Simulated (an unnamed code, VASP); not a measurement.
# Be: VASP beside the unnamed code

```
CELL_PARAMETERS angstrom
1.13482 -1.94832 0.15060
-3.36185 -1.91629 0.46882
0.62166 1.09097 -7.42105
ATOMIC_POSITIONS crystal
Be 0.56319 0.72821 0.87501
Be 0.06319 0.22821 0.87501
Be 0.81182 0.64679 0.37499
Be 0.31183 0.14679 0.37499
Be 0.43750 0.93750 0.62500
Be 0.93750 0.43750 0.62500
Be 0.18749 0.68750 0.12500
Be 0.68749 0.18750 0.12499
```

Change from the starting cell: O type (P6_3/mmc, No. 194); cell x2, atoms moved at random (sigma 0.1 Å) and cell strained at random (1.5 %), then relaxed without symmetry.

Alike in both runs: functional PBE; k mesh 10 × 6 × 4; occupations gaussian, width 0.1 eV; no spin polarisation.

The unnamed code relaxed the structure, and its values are those at the end. VASP's run is a single point on that final structure, the one shown.

```csv
,VASP,unnamed code
version,VASP 6.6.1,unnamed code
potentials or method,"VASP PAW PBE potentials, release 64 (Be)","scalar-relativistic, plane waves, PAW"
plane-wave cutoff (eV),520,420
valence electrons in the cell,16,16
```

```csv
,VASP,unnamed code,unnamed code less VASP
gap on the k mesh at the Fermi level (eV),none,none,-
pressure (GPa),0.1,0.0,-0.15
```

A gap of «none» marks a metal or a gap that the smearing closes.
